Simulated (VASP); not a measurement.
Wanted: the native input for a VASP 6.6.1 run.

```
Task                   : relaxation of cell and atoms
Functional             : PBE
Potentials or basis    : VASP PAW PBE potentials, release 64 (Si, Ge_d)
Cutoff                 : 500 eV
k mesh                 : 6 × 6 × 6
Occupations            : gaussian, width 0.2 eV
Spin                   : no spin polarisation
Dipole correction      : no
Further INCAR settings : ALGO = Normal; EDIFF = 1e-07; IBRION = 2; EDIFFG = -0.08; NSW = 36; ISIF = 3
```

The structure of Si2Ge lies in POSCAR:

```
Si2Ge
1.0
    2.0618077500      1.1903852600      4.0761944900
   -2.0618077500      1.1903852600      4.0761944900
    0.0000000000     -2.3807705100      4.0761944900
Si Ge
2 1
Direct
    0.1447527000      0.1447527000      0.1447527000
    0.6897338400      0.6897338400      0.6897338400
    0.5522149700      0.5522149700      0.5522149700
```

The cell was generated, and may not be a known phase.

One way to write it, as run:

INCAR

```
SYSTEM = Si2Ge
ALGO = Normal ; EDIFF = 1E-7
EDIFFG = -0.08 ; ENCUT = 500
GGA = PE ; GGA_COMPAT = .False.
IBRION = 2 ; ISIF = 3
ISMEAR = 0 ; LASPH = .True.
LCHARG = .False. ; LREAL = .False.
LWAVE = .False. ; NELM = 120
NELMIN = 4 ; NSW = 36
PREC = Accurate ; SIGMA = 0.2
```

KPOINTS

```
k-points
0
Gamma
  6 6 6
  0 0 0
```

Potentials or basis: VASP PAW PBE potentials, release 64 (Si, Ge_d).

The run is started by

```sh
$ cat potpaw_PBE.64/Si/POTCAR potpaw_PBE.64/Ge_d/POTCAR > POTCAR
$ mpirun -np 1 vasp_std > vasp.out
```

Results of the run:

```
Relaxed volume                        : 20.21 Å³/atom
Relaxed cell                          : a = 5.455 Å, b = 5.455 Å, c = 5.455 Å, α = 40.08°, β = 40.08°, γ = 40.08°
Space group after relaxing (to 0.1 Å) : R3m (No. 160)
Energy gained by relaxing             : 2059.5 meV/atom
Ionic steps                           : 29
Pressure after relaxing               : 0.3 GPa
Largest force after relaxing          : 0.029 eV/Å
Band gap on the k mesh                : zero (bands 11 and 12 overlap by 2.21 eV)
```

Caveat: a cell axis changed by over 15 % at a fixed basis, so the end point is rough.

Run time: 14 min on 1 thread of Intel Xeon 8481C, on a shared host, peak memory 0.23 GiB.
